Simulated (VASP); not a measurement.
Cr: single point with PBE

Cr:

```
Cr
1.0
     2.96890    0.00000    0.00000
     0.00000    2.96890    0.00000
     0.00000    0.00000    2.96890
Cr
2
Direct
  0.00000 0.00000 0.00000
  0.50000 0.50000 0.50000
```

```
Program             : VASP 6.6.1
Task                : single point
Functional          : PBE
Potentials or basis : VASP PAW PBE potentials, release 64 (Cr_pv)
Cutoff              : 520 eV
k mesh              : 11 × 11 × 11
Occupations         : fermi-dirac, width 0.05 eV
Spin                : no spin polarisation
```

```yaml
Pressure: -25.0 GPa
Band_gap_on_the_k_mesh: zero (bands 12 and 13 overlap by 0.80 eV)
```

Levels at points of the mesh, in eV from the Fermi level:
```tsv
k point	band 10	band 11	band 12	band 13	band 14	band 15
(0.00, 0.00, 0.00)	-0.76	-0.76	-0.76	0.99	0.99	2.05
```

Wall time 23 s on 1 thread of Intel(R) Xeon(R) Platinum 8259CL CPU @ 2.50GHz (Skylake/Cascade Lake), with other jobs on the host, peak memory 0.15 GiB.

Caveat: the cell stands under tension; the run has no spin polarisation. Spin polarisation is off, so any magnetic state and its effect on volume and gap are missing.
